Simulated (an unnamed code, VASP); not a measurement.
## One calculation of SrSi4, two programs

```
Sr Si
1.0
     2.41569   -5.75583    0.00000
     2.41569    5.75583    0.00000
     0.00000    0.00000    3.92781
Sr Si
1 4
Direct
  0.50000 0.50000 0.00000
  0.10028 0.89972 0.50000
  0.89972 0.10028 0.50000
  0.21591 0.78409 0.00000
  0.78409 0.21591 0.00000
```

Alike in both runs: functional PBE; k mesh 8 × 8 × 10; occupations gaussian, width 0.1 eV; no spin polarisation.

The unnamed code relaxed the structure, and its values are those at the end. VASP's run is a single point on that final structure, the one shown.

```csv
,VASP,unnamed code
version,VASP 6.6.1,unnamed code
potentials or method,"VASP PAW PBE potentials, release 64 (Sr_sv, Si)","scalar-relativistic, plane waves, PAW"
plane-wave cutoff (eV),520,420
valence electrons in the cell,26,26
```

|  | VASP | unnamed code | unnamed code less VASP |
| --- | --- | --- | --- |
| gap on the k mesh at the Fermi level (eV) | none | none | - |
| pressure (GPa) | 0.0 | 0.0 | -0.02 |

A gap of «none» marks a metal or a gap that the smearing closes.

Run times:

|  | unnamed code | VASP |
| --- | --- | --- |
| wall time | 118 s | not given |
| run on | 1 thread | 1 core |
| processor | Intel Xeon Platinum 8259CL (Skylake/Cascade Lake) | virtual AMD Turin |
| launch command | `dft run input.yaml --threads 1 --pin off --max-ram 2560MiB --backend cpu --events-out ev --progress --plain --runs-dir out` | `mpirun -np 1 vasp_std > vasp.out` |

Each run was timed once on a shared host, so it is rough. The unnamed code's time covers its whole relaxation, of 5 steps. The unnamed code was a development build.
